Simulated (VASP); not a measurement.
Input of a VASP 6.6.1 run:

File INCAR:

```
SYSTEM = Ir
PREC = Accurate
ENCUT = 500
EDIFF = 1E-7
ISMEAR = -1
SIGMA = 0.1
LREAL = .FALSE.
LASPH = .TRUE.
NELM = 120
ALGO = Normal
ISIF = 3
LWAVE = .FALSE.
LCHARG = .FALSE.
GGA = CA
IBRION = 2
NSW = 80
EDIFFG = -0.01
GGA_COMPAT = .FALSE.
NELMIN = 4
```

File KPOINTS:

```
regular mesh
0
G
  14 14 14
  0 0 0
```

POSCAR

```
Ir
1.0
   -1.5236668997      1.5236668997      1.5236668997
    1.5236668997     -1.5236668997      1.5236668997
    1.5236668997      1.5236668997     -1.5236668997
Ir
1
Direct
    0.0000000000      0.0000000000      0.0000000000
```

Potentials or basis: VASP PAW LDA potentials, release 64 (Ir).

Launch:

```sh
$ cat potpaw_LDA.64/Ir/POTCAR > POTCAR
$ mpirun -np 1 vasp_std > vasp.out
```

Q: Predict the relaxed cell.

A: a = 2.656 Å, b = 2.656 Å, c = 2.656 Å, α = 109.47°, β = 109.47°, γ = 109.47°.

Q: What does it give for the space group after relaxing (to 0.1 Å)?

A: Im-3m (No. 229).

Final structure:
```
Ir
1.0
    -1.53349    1.53349    1.53349
     1.53349   -1.53349    1.53349
     1.53349    1.53349   -1.53349
Ir
1
Direct
  0.00000 0.00000 0.00000
```

Cost: a run of the LDA cell relaxation behind this took 22 s (wall time) on one MPI rank of Intel Xeon 8481C. The host was shared with other jobs, which can slow a run.
